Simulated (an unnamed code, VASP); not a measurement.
## One calculation of Ga2O3, two programs

The input INCAR:

```
SYSTEM = Ga2O3
PREC = Accurate
ENCUT = 520
EDIFF = 1E-6
ISMEAR = -1
SIGMA = 0.02
LREAL = .False.
LASPH = .True.
NELM = 60
ALGO = Normal
ISIF = 2
LWAVE = .False.
LCHARG = .True.
GGA = PE
LELF = .True.
LVHAR = .True.
NBANDS = 55
```

Contents of KPOINTS:

```
Automatic mesh
0
Gamma
  6 6 6
  0 0 0
```

File POSCAR:

```
Ga2O3
1.0
    2.4174919517      1.3957396291      4.3462246992
   -2.4174919517      1.3957396291      4.3462246992
    0.0000000000     -2.7914792582      4.3462246992
Ga O
4 6
Direct
    0.8553776246      0.8553776246      0.8553776246
    0.3553776246      0.3553776246      0.3553776246
    0.1446223754      0.1446223754      0.1446223754
    0.6446223754      0.6446223754      0.6446223754
    0.4462675666      0.0537324334      0.7500000000
    0.0537324334      0.7500000000      0.4462675666
    0.5537324334      0.9462675666      0.2500000000
    0.2500000000      0.5537324334      0.9462675666
    0.9462675666      0.2500000000      0.5537324334
    0.7500000000      0.4462675666      0.0537324334
```

Input for the unnamed code:

```yaml
crystal:
  lattice:
    - [2.4174919517, 1.3957396291, 4.3462246992]
    - [-2.4174919517, 1.3957396291, 4.3462246992]
    - [0.0, -2.7914792582, 4.3462246992]
  atoms:
    - { symbol: Ga, position: [0.8553776246, 0.8553776246, 0.8553776246] }
    - { symbol: Ga, position: [0.3553776246, 0.3553776246, 0.3553776246] }
    - { symbol: Ga, position: [0.1446223754, 0.1446223754, 0.1446223754] }
    - { symbol: Ga, position: [0.6446223754, 0.6446223754, 0.6446223754] }
    - { symbol: O, position: [0.4462675666, 0.0537324334, 0.75] }
    - { symbol: O, position: [0.0537324334, 0.75, 0.4462675666] }
    - { symbol: O, position: [0.5537324334, 0.9462675666, 0.25] }
    - { symbol: O, position: [0.25, 0.5537324334, 0.9462675666] }
    - { symbol: O, position: [0.9462675666, 0.25, 0.5537324334] }
    - { symbol: O, position: [0.75, 0.4462675666, 0.0537324334] }
kpoints:
  mp_grid: { grid: [6, 6, 6] }
  band_path:
    path:
      - [0.0, 0.0, 0.0]
      - [0.5, 0.5, 0.5]
      - [0.764580087, 0.235419913, 0.5]
      - [0.5, -0.235419913, 0.235419913]
      - [0.5, 0.0, 0.0]
      - [0.3677099565, -0.3677099565, 0.0]
      - [0.6322900435, 0.0, 0.3677099565]
      - [0.5, 0.0, 0.5]
      - [0.0, 0.171875, -0.171875]
    npoints: 1
hamiltonian:
  xc: pbe
scf:
  occupations: { method: fermi_dirac, width: 0.02 }
  n_extra_bands: 6
output:
  forces: true
  stress: true
  eigenvalues: true
```

Change from the starting cell: hydrostatic strain -3.0%.

Alike in both runs: task single point; functional PBE; k mesh 6 × 6 × 6; occupations fermi-dirac, width 0.02 eV; no spin polarisation.

```csv
,VASP,unnamed code
version,VASP 6.6.1,unnamed code
potentials or method,"VASP PAW PBE potentials, release 64 (Ga_d, O)","plane waves, PAW"
plane-wave cutoff (eV),520,420
valence electrons in the cell,88,88
```

VASP gave:

```
gap on the k mesh at the Fermi level (eV)                     : 3.88
pressure (GPa)                                                : 37.6
traceless stress, the component that is largest in VASP (GPa) : -2.92
rms of the force components (eV/Å)                            : 0.043
```

What did the unnamed code give for the same quantities?

gap on the k mesh at the Fermi level (eV): 3.88; pressure (GPa): 36.4; traceless stress, the component that is largest in VASP (GPa): -2.89; rms of the force components (eV/Å): 0.030.

Atom by atom the forces differ by 0.018 eV/Å (rms over components). Both programs put the cell under a high pressure, so it lies far from rest at this level. The functional is the same, so the differences come from potentials, cutoffs and numerics.

Cost of the runs:

|  | unnamed code | VASP |
| --- | --- | --- |
| wall time | 3.5 s | not given |
| run on | 2 threads | 1 core |
| processor | AMD EPYC 7R13 (Zen 3) | Intel Xeon Platinum 8259CL (Skylake/Cascade Lake) |
| launch command | `dft run input.yaml --threads 2 --pin off --max-ram 20275MiB --backend cpu --events-out ev --progress --plain --runs-dir out` | `mpirun -np 1 vasp_std > vasp.out` |

Each run was timed once on a host shared with other jobs, which can slow it. A time includes anything else that the run computed. The unnamed code was a development build. These times show the scale of the cost.
